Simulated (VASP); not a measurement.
# MgB2 (P6/mmm) in VASP: single point with PBEsol

Aim: the single point of MgB2 with PBEsol.

All numbers are computed with VASP 6.6.1; they aren't measurements. Logs are shortened: lines on timing, memory, paths and dates and some standing lists are left out, and cuts for length are marked.

## 1. The cell of the first run

The structure is hexagonal, space group P6/mmm (No. 191). The conventional cell has a = 3.068 Å, b = 3.068 Å, c = 3.488 Å, α = 90.00°, β = 90.00°, γ = 120.00°. Within 3.3 Å of Mg (site symmetry 6/mmm) lie 12 B at 2.49 Å and 6 Mg at 3.07 Å. Within 2.5 Å of B (site symmetry -6m2) lie 3 B at 1.77 Å and 6 Mg at 2.49 Å.

## 2. Single point, PBEsol

File INCAR:

```
SYSTEM = MgB2
ALGO = Normal
EDIFF = 1E-6
ENCUT = 600
GGA = PS
GGA_COMPAT = .False.
ISIF = 2
ISMEAR = -1
LASPH = .True.
LCHARG = .True.
LELF = .True.
LREAL = .False.
LVHAR = .True.
LWAVE = .False.
NBANDS = 11
NELM = 120
PREC = Accurate
SIGMA = 0.1
```

File KPOINTS:

```
k-points
0
Gamma
  10 10 8
  0 0 0
```

File POSCAR:

```
MgB2
1.0
    3.0676573778      0.0000000000      0.0000000000
   -1.5338286889      2.6566692193      0.0000000000
    0.0000000000      0.0000000000      3.4880173483
Mg B
1 2
Direct
    0.0000000000      0.0000000000      0.0000000000
    0.3333333333      0.6666666667      0.5000000000
    0.6666666667      0.3333333333      0.5000000000
```

Potentials or basis: VASP PAW PBE potentials, release 64 (Mg, B).

The run is started by

```bash
$ cat potpaw_PBE.64/Mg/POTCAR potpaw_PBE.64/B/POTCAR > POTCAR
$ mpirun -np 1 vasp_std > vasp.out
```

OUTCAR:

```text
SYSTEM = MgB2
   EDIFF = 1E-6
   ENCUT = 600
   GGA = PS
   ISIF = 2
   ISMEAR = -1
   LASPH = .True.
   LREAL = .False.
   NELM = 120
   PREC = Accurate

 ion  position               nearest neighbor table
   1  0.000  0.000  0.000-   2 2.49   3 2.49   2 2.49   3 2.49   3 2.49   3 2.49   2 2.49   2 2.49
                             3 2.49   3 2.49   2 2.49   2 2.49
   2  0.333  0.667  0.500-   3 1.77   3 1.77   3 1.77   1 2.49   1 2.49   1 2.49   1 2.49   1 2.49
                             1 2.49
   3  0.667  0.333  0.500-   2 1.77   2 1.77   2 1.77   1 2.49   1 2.49   1 2.49   1 2.49   1 2.49
                             1 2.49

  LATTYP: Found a hexagonal cell.
 ALAT       =     3.0676573778
 C/A-ratio  =     1.1370296349

  Lattice vectors:

 A1 = (   3.0676573778,   0.0000000000,   0.0000000000)
 A2 = (  -1.5338286889,   2.6566692193,   0.0000000000)
 A3 = (   0.0000000000,   0.0000000000,   3.4880173483)

Analysis of symmetry for initial positions (statically):
=====================================================================
 Subroutine PRICEL returns:
 Original cell was already a primitive cell.

 Routine SETGRP: Setting up the symmetry group for a
 hexagonal supercell.

 Subroutine GETGRP returns: Found 24 space group operations
 (whereof 24 operations were pure point group operations)
 out of a pool of 24 trial point group operations.

The static configuration has the point symmetry D_6h.

Analysis of symmetry for dynamics (positions and initial velocities):
=====================================================================
 Subroutine PRICEL returns:
 Original cell was already a primitive cell.

 Routine SETGRP: Setting up the symmetry group for a
 hexagonal supercell.

 Subroutine GETGRP returns: Found 24 space group operations
 (whereof 24 operations were pure point group operations)
 out of a pool of 24 trial point group operations.

The dynamic configuration has the point symmetry D_6h.

 Subroutine INISYM returns: Found 24 space group operations
 (whereof 24 operations are pure point group operations),
 and found     1 'primitive' translations

----------------------------------------------------------------------------------------

                                     Primitive cell

  volume of cell :      28.4265

  direct lattice vectors                    reciprocal lattice vectors
     3.067657378  0.000000000  0.000000000     0.325981646  0.188205591  0.000000000
    -1.533828689  2.656669219  0.000000000     0.000000000  0.376411182  0.000000000
     0.000000000  0.000000000  3.488017348     0.000000000  0.000000000  0.286695822

  length of vectors
[... 92 lines left out ...]
   POTIM  = 0.5000    time-step for ionic-motion
   TEBEG  =    0.0;   TEEND  =   0.0 temperature during run
   PSTRESS=    0.0 pullay stress
   NELECT =       8.0000    total number of electrons
   NUPDOWN=      -1.0000    fix difference up-down
   EMIN   =  10.00;   EMAX   =-10.00  energy-range for DOS
   EFERMI =   0.00;   METHOD = LEGACY
   ISMEAR =    -1;   SIGMA  =   0.10  broadening in eV -4-tet -1-fermi 0-gaus
   EFERMI_NEDOS =   21; number of points for ismear=-14 and -15
   IALGO  =     38    algorithm
   IMIX   =      4    mixing-type and parameters
     AMIX     =   0.40;   BMIX     =  1.00
     AMIX_MAG =   1.60;   BMIX_MAG =  1.00
  volume/ion in A,a.u.               =       9.48        63.94
  Fermi-wavevector in a.u.,A,eV,Ry     =   1.072829  2.027353 15.659789  1.150962
  Thomas-Fermi vector in A             =   2.208611
   LORBIT       =      0    0 simple, 1 ext, 2 COOP (PROOUT), +10 PAW based schemes
   GGA     = PS    functional components
   LHFCALC =     F    Hartree Fock is set to
   AEXX    =    0.0000 exact exchange contribution
   IVDW    =     0    specifies the selected vdW correction
   LEPSILON=     F    determine dielectric tensor
   LRPA    =     F    only Hartree local field effects (RPA)
 non-spin polarized calculation
  energy-cutoff  :      600.00
  volume of cell :       28.43
 maximum number of plane-waves:       962
 NGX is ok and might be reduce to    28

 number of electron       8.0000000 magnetization

 Free energy of the ion-electron system (eV)
  ---------------------------------------------------
  ext. energy  EPLUGINS =         0.00000000
  ---------------------------------------------------
  free energy    TOTEN  =       -16.23505916 eV

  energy without entropy =      -16.21145562  energy(sigma->0) =      -16.22325739

 E-fermi :   5.3817     XC(G=0): -11.0782

 val. band max:        5.3784677893   @ k =   0.1000   0.0000   0.1250
 cond. band min:       5.4326652618   @ k =   0.3000   0.2000   0.0000
 fundamental gap:      0.0541974725
 Fermi energy:         5.3817034955

 k-point     1 :       0.0000    0.0000    0.0000
  band No.  band energies     occupation
      1      -7.1719      2.00000
      2       2.4189      2.00000
      3       5.7295      0.05988
      4       5.7295      0.05988
      5       7.0974      0.00000
      6      11.6831      0.00000
      7      11.6831      0.00000
      8      13.6277      0.00000
      9      15.4591      0.00000
     10      18.0832      0.00000
     11      21.6427      0.00000
[... 309 lines left out ...]
 k-point    24 :       0.4000    0.1000    0.1250
  band No.  band energies     occupation
      1      -3.5127      2.00000
      2      -1.7585      2.00000
      3       2.4935      2.00000
      4       4.6930      1.99796
      5       7.5948      0.00000
      6      10.5937      0.00000
      7      11.8439      0.00000
      8      13.7986      0.00000
      9      15.6412      0.00000
     10      18.9545      0.00000
     11      19.8789      0.00000

 [... further k-points ...]
[... 5 lines left out ...]
  --------------------------------------------------------------------------------------
  -------------------------------------------------------------------------------------
  Total        0.0054404      0.0054404     -0.0312766      0.0000000     -0.0000000      0.0000000
  in kB        0.3066303      0.3066303     -1.7628179      0.0000000     -0.0000000      0.0000000
  external PRESSURE =      -0.3831858 kB  Pullay stress =       0.0000000 kB

 VOLUME and BASIS-vectors are now :
 -----------------------------------------------------------------------------
  energy-cutoff  :      600.00
  volume of cell :       28.43
      direct lattice vectors                 reciprocal lattice vectors
     3.067657378  0.000000000  0.000000000     0.325981646  0.188205591  0.000000000
    -1.533828689  2.656669219  0.000000000     0.000000000  0.376411182  0.000000000
     0.000000000  0.000000000  3.488017348     0.000000000  0.000000000  0.286695822

 POSITION                                       TOTAL-FORCE (eV/Angst)
 -----------------------------------------------------------------------------------
      0.00000      0.00000      0.00000         0.000000      0.000000      0.000000
     -0.00000      1.77111      1.74401        -0.000000      0.000000     -0.000000
      1.53383      0.88556      1.74401         0.000000     -0.000000      0.000000
 -----------------------------------------------------------------------------------
    total drift:                                0.000000      0.000000     -0.000000

  FREE ENERGIE OF THE ION-ELECTRON SYSTEM (eV)
  ---------------------------------------------------
  free  energy   TOTEN  =       -16.2350591574 eV

  energy  without entropy=      -16.2114556194  energy(sigma->0) =      -16.22325739
```

Run time: 21 s. Hardware: 1 thread of Intel Xeon 8481C, shared host; peak memory 0.17 GiB.

What came out:

```yaml
Free_energy: -16.2351 eV
Pressure: 0.0 GPa
Band_gap_on_the_k_mesh: zero (bands 4 and 5 overlap by 2.54 eV)
```

Caveat: the PAW data sets were made with another functional, which shifts forces and pressure a little.

The gap in the log of VASP goes by the Fermi energy; the results here count the filled bands.